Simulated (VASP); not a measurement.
Ca4WF8, 13 atoms in the cell. The cell holds a slab with vacuum, 13 atoms: a = 5.407 Å, b = 5.407 Å, c = 16.055 Å, α = 90.00°, β = 90.00°, γ = 90.00°. 

| Item | Value |
| --- | --- |
| Program | VASP 6.6.1 |
| Task | single point |
| Functional | PBE |
| Potentials or basis | VASP PAW PBE potentials, release 64 (Ca_sv, F, W_sv) |
| Cutoff | 520 eV |
| k mesh | 2 × 2 × 1 |
| Occupations | gaussian, width 0.02 eV |
| Spin | no spin polarisation |
| Dipole correction | no |
| Further INCAR settings | ALGO = Normal; EDIFF = 1e-06; NBANDS = 67; NELMDL = -8 |

Potentials or basis: VASP PAW PBE potentials, release 64 (Ca_sv, F, W_sv).

Launch:

```bash
$ cat potpaw_PBE.64/Ca_sv/POTCAR potpaw_PBE.64/F/POTCAR potpaw_PBE.64/W_sv/POTCAR > POTCAR
$ mpirun -np 1 vasp_std > vasp.out
```

Hardware: 1 thread of AMD EPYC 7R13, on a shared host.

**Question.** How long does it take, and how much memory?

**Answer.** It took 9.7 min on 1 thread of AMD EPYC 7R13 (shared host), peak memory 0.47 GiB. Counts: scf iterations 27, k points 4.
